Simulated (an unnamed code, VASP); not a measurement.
# Two plane-wave programs on H

```
H
1.0
    -1.75386    1.75386    2.18653
     1.75386   -1.75386    2.18653
     1.75386    1.75386   -2.18653
H
2
Direct
  0.91318 0.91318 0.00000
  0.08682 0.08682 0.00000
```

Alike in both runs: task relaxation of cell and atoms; functional PBEsol; k mesh 10 × 10 × 10; no spin polarisation.

|  | VASP | unnamed code |
| --- | --- | --- |
| version | VASP 6.6.1 | unnamed code |
| potentials or method | VASP PAW PBE potentials, release 64 (H_h) | scalar-relativistic, plane waves, PAW |
| plane-wave cutoff (eV) | 1230 | 420 |
| occupations | gaussian, width 0.01 eV | fixed |
| valence electrons in the cell | 2 | 2 |

The unnamed code gave:

```
gap on the k mesh at the Fermi level, each at its own relaxed structure (eV)  : 8.97
relaxed volume (Å³/atom)                                                      : 14.15
relaxed length of the cell vector where the two differ most in proportion (Å) : 3.367
```

Q: What did VASP give for the same quantities?

A: gap on the k mesh at the Fermi level, each at its own relaxed structure (eV): 8.93; relaxed volume (Å³/atom): 13.87; relaxed length of the cell vector where the two differ most in proportion (Å): 3.343.

VASP's potentials were made for PBE, not for PBEsol.
